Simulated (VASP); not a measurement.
Write the native input for VASP 6.6.1 that does the following.

| Item | Value |
| --- | --- |
| Task | single point |
| Functional | LDA |
| Potentials or basis | VASP PAW LDA potentials, release 64 (Ca_sv, O) |
| Cutoff | 520 eV |
| k mesh | 8 × 8 × 8 |
| Occupations | gaussian, width 0.02 eV |
| Spin | no spin polarisation |
| Dipole correction | no |
| k mesh for the DOS | 12 × 12 × 12 |
| Occupations for the DOS | tetrahedron |
| Further INCAR settings | ALGO = Normal; EDIFF = 1e-06; NBANDS = 15 |

The system is CaO.

```
Ca O
1.0
     0.00000    2.41506    2.41506
     2.41506    0.00000    2.41506
     2.41506    2.41506    0.00000
Ca O
1 1
Direct
  0.00000 0.00000 0.00000
  0.50000 0.50000 0.50000
```

These files were run (other wordings do the same):

POSCAR

```
CaO
1.0
    0.0000000000      2.4150559802      2.4150559802
    2.4150559802      0.0000000000      2.4150559802
    2.4150559802      2.4150559802      0.0000000000
Ca O
1 1
Direct
    0.0000000000      0.0000000000      0.0000000000
    0.5000000000      0.5000000000      0.5000000000
```

INCAR.step1

```
SYSTEM = CaO
PREC = Accurate
ENCUT = 520
EDIFF = 1E-6
ISMEAR = 0
SIGMA = 0.02
LREAL = .FALSE.
LASPH = .TRUE.
NELM = 120
ALGO = Normal
ISIF = 2
LWAVE = .FALSE.
LCHARG = .TRUE.
NBANDS = 15
GGA_COMPAT = .FALSE.
NEDOS = 2001
LORBIT = 11
```

KPOINTS.step1

```
Automatic mesh
0
G
  8 8 8
  0 0 0
```

INCAR.step2

```
SYSTEM = CaO
PREC = Accurate
ENCUT = 520
EDIFF = 1E-6
ISMEAR = -5
SIGMA = 0.02
LREAL = .FALSE.
LASPH = .TRUE.
NELM = 120
ALGO = Normal
ISIF = 2
LWAVE = .FALSE.
LCHARG = .FALSE.
LORBIT = 11
NBANDS = 15
NEDOS = 1001
ICHARG = 11
GGA_COMPAT = .FALSE.
```

KPOINTS.step2

```
Automatic mesh
0
G
  12 12 12
  0 0 0
```

Potentials or basis: VASP PAW LDA potentials, release 64 (Ca_sv, O).

The run is started by

```console
$ cat potpaw_LDA.64/Ca_sv/POTCAR potpaw_LDA.64/O/POTCAR > POTCAR
$ cp INCAR.step1 INCAR
$ cp KPOINTS.step1 KPOINTS
$ mpirun -np 1 vasp_std > vasp.out
$ cp INCAR.step2 INCAR
$ cp KPOINTS.step2 KPOINTS
$ mpirun -np 1 vasp_std > vasp.out
```

Results of the run:

```yaml
Valence_electrons_inside_the_program's_atomic_spheres: Ca 8.21; O 4.96
```

Run time: 28 s on 1 thread of Intel(R) Xeon(R) Platinum 8259CL CPU @ 2.50GHz (Skylake/Cascade Lake), with other jobs on the host, peak memory 0.15 GiB.
